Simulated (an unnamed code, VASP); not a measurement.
## Tl in VASP and in the unnamed code

```
Tl
1.0
     3.50864    0.00000    0.00000
    -1.75432    3.03857    0.00000
     0.00000    0.00000   11.26560
Tl
4
Cartesian
  0.0000 0.0000 0.0000
  0.0000 2.0257 2.8164
  0.0000 0.0000 5.6328
  1.7543 1.0129 8.4492
```

Alike in both runs: task relaxation of cell and atoms; functional PBEsol; k mesh 15 × 15 × 4; occupations gaussian, width 0.1 eV; no spin polarisation.

|  | VASP | unnamed code |
| --- | --- | --- |
| version | VASP 6.6.1 | unnamed code |
| potentials or method | VASP PAW PBE potentials, release 64 (Tl_d) | scalar-relativistic, plane waves, PAW |
| plane-wave cutoff (eV) | 500 | 420 |
| valence electrons in the cell | 52 | 52 |

```csv
,VASP,unnamed code,unnamed code less VASP
"gap on the k mesh at the Fermi level, each at its own relaxed structure (eV)",none,none,-
relaxed volume (Å³/atom),28.37,28.39,+0.021
relaxed length of the cell vector where the two differ most in proportion (Å),11.230,11.236,+0.0066
```

VASP's potentials were made for PBE, not for PBEsol. A gap of «none» marks a metal or a gap that the smearing closes.

Spin-orbit coupling is off throughout.
